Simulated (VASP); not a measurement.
Write the native input for VASP 6.6.1 that does the following.

```
Task                   : single point
Functional             : r2SCAN
Potentials or basis    : VASP PAW PBE potentials, release 64 (Tl_d)
Cutoff                 : 520 eV
k mesh                 : 10 × 10 × 6
Occupations            : fermi-dirac, width 0.1 eV
Spin                   : no spin polarisation
Dipole correction      : no
Further INCAR settings : ALGO = Normal; EDIFF = 1e-07; NBANDS = 20
```

Tl:

```
Tl
1.0
     3.53901    0.00000    0.00000
    -1.76951    3.06487    0.00000
     0.00000    0.00000    5.56249
Tl
2
Direct
  0.33333 0.66667 0.25000
  0.66667 0.33333 0.75000
```

One way to write it, as run:

POSCAR

```
Tl
1.0
    3.5390101918      0.0000000000      0.0000000000
   -1.7695050959      3.0648727304      0.0000000000
    0.0000000000      0.0000000000      5.5624920705
Tl
2
Direct
    0.3333333333      0.6666666667      0.2500000000
    0.6666666667      0.3333333333      0.7500000000
```

INCAR.step1

```
PREC = Accurate
ENCUT = 520
ISMEAR = -1
SIGMA = 0.1
LREAL = F
LASPH = T
NELM = 100
NBANDS = 20
GGA = PE
ALGO = Normal
EDIFF = 1E-4
LWAVE = T
LCHARG = F
```

INCAR.step2

```
PREC = Accurate
ENCUT = 520
EDIFF = 1E-7
ISMEAR = -1
SIGMA = 0.1
LREAL = F
LASPH = T
NELM = 100
ALGO = Normal
ISIF = 2
LWAVE = F
LCHARG = T
METAGGA = R2SCAN
LMIXTAU = T
LELF = T
LVHAR = T
NBANDS = 20
ISTART = 1
```

KPOINTS

```
regular mesh
0
Gamma
  10 10 6
```

Potentials or basis: VASP PAW PBE potentials, release 64 (Tl_d).

The run is started by

```console
$ cat potpaw_PBE.64/Tl_d/POTCAR > POTCAR
$ cp INCAR.step1 INCAR
$ mpirun -np 1 vasp_std > vasp.out
$ cp INCAR.step2 INCAR
$ mpirun -np 1 vasp_std > vasp.out
```

It gave:

The pressure is 0.0 GPa and the band gap on the k mesh is zero (bands 13 and 14 overlap by 5.74 eV).

Caveat: the PAW data sets were made with another functional, which shifts forces and pressure a little; spin-orbit coupling is left out, which moves the levels of the heavy elements.

Wall time 4.4 min on 1 thread of Intel Xeon 8481C, with other jobs on the host, peak memory 0.21 GiB.
